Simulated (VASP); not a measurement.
Set up this calculation in VASP 6.6.1, as the native input.

* Task: single point
* Functional: r2SCAN
* Potentials or basis: VASP PAW PBE potentials, release 64 (Pt, O, S)
* Cutoff: 520 eV
* k mesh: 12 × 12 × 1
* Occupations: gaussian, width 0.01 eV
* Spin: no spin polarisation
* Dipole correction: yes
* Further INCAR settings: ALGO = Normal; EDIFF = 1e-07; NBANDS = 18

PtSO, a slab with vacuum:

```
Pt O S
1.0
     3.34191    0.00000    0.00000
    -1.67095    2.89418    0.00000
     0.00000    0.00000   29.50338
Pt O S
1 1 1
Direct
  0.33333 0.66667 0.30432
  0.66667 0.33333 0.34592
  0.66667 0.33333 0.26491
```

One way to write it, as run:

POSCAR

```
PtSO
1.0
    3.3419085959      0.0000000000      0.0000000000
   -1.6709542979      2.8941777412      0.0000000000
    0.0000000000      0.0000000000     29.5033824832
Pt O S
1 1 1
Direct
    0.3333333333      0.6666666667      0.3043150598
    0.6666666667      0.3333333333      0.3459200131
    0.6666666667      0.3333333333      0.2649142330
```

INCAR.step1

```
SYSTEM = PtSO
PREC     = Accurate       ! precision mode
ENCUT    = 520            ! plane-wave cutoff, eV
ISMEAR   = 0              ! smearing method
SIGMA    = 0.01           ! smearing width, eV
LREAL    = .False.        ! projectors in reciprocal space
LASPH    = .True.         ! aspherical terms in the spheres
NELM     = 100            ! most SCF steps
LDIPOL   = .True.       
IDIPOL   = 3            
DIPOL    = 0.5 0.5 0.305
NBANDS   = 18             ! bands
GGA      = PE             ! functional
ALGO     = Normal         ! electronic algorithm
EDIFF    = 1E-4           ! SCF threshold, eV
LWAVE    = .True.         ! write WAVECAR
LCHARG   = .False.        ! write CHGCAR
```

INCAR.step2

```
SYSTEM = PtSO
PREC     = Accurate       ! precision mode
ENCUT    = 520            ! plane-wave cutoff, eV
EDIFF    = 1E-7           ! SCF threshold, eV
ISMEAR   = 0              ! smearing method
SIGMA    = 0.01           ! smearing width, eV
LREAL    = .False.        ! projectors in reciprocal space
LASPH    = .True.         ! aspherical terms in the spheres
NELM     = 100            ! most SCF steps
ALGO     = Normal         ! electronic algorithm
ISIF     = 2              ! what is computed and relaxed
LWAVE    = .False.        ! write WAVECAR
LCHARG   = .False.        ! write CHGCAR
LDIPOL   = .True.       
IDIPOL   = 3            
DIPOL    = 0.5 0.5 0.305
METAGGA  = R2SCAN         ! meta-GGA
LMIXTAU  = .True.       
NBANDS   = 18             ! bands
ISTART   = 1
```

KPOINTS

```
regular mesh
0
Gamma
  12 12 1
  0 0 0
```

Potentials or basis: VASP PAW PBE potentials, release 64 (Pt, O, S).

Command:

```console
$ cat potpaw_PBE.64/Pt/POTCAR potpaw_PBE.64/O/POTCAR potpaw_PBE.64/S/POTCAR > POTCAR
$ cp INCAR.step1 INCAR
$ mpirun -np 1 vasp_std > vasp.out
$ cp INCAR.step2 INCAR
$ mpirun -np 1 vasp_std > vasp.out
```

Results of the run:

| Quantity | Value |
| --- | --- |
| Largest force | 0.040 eV/Å |
| Band gap on the k mesh | 0.65 eV (least direct gap 0.86 eV) |

Caveat: the PAW data sets were made with another functional, which shifts forces and pressure a little; spin-orbit coupling is left out, which moves the levels of the heavy elements.

Wall time 22 min on 1 thread of Intel(R) Xeon(R) Platinum 8259CL CPU @ 2.50GHz (Skylake/Cascade Lake), on a shared host, peak memory 0.52 GiB.
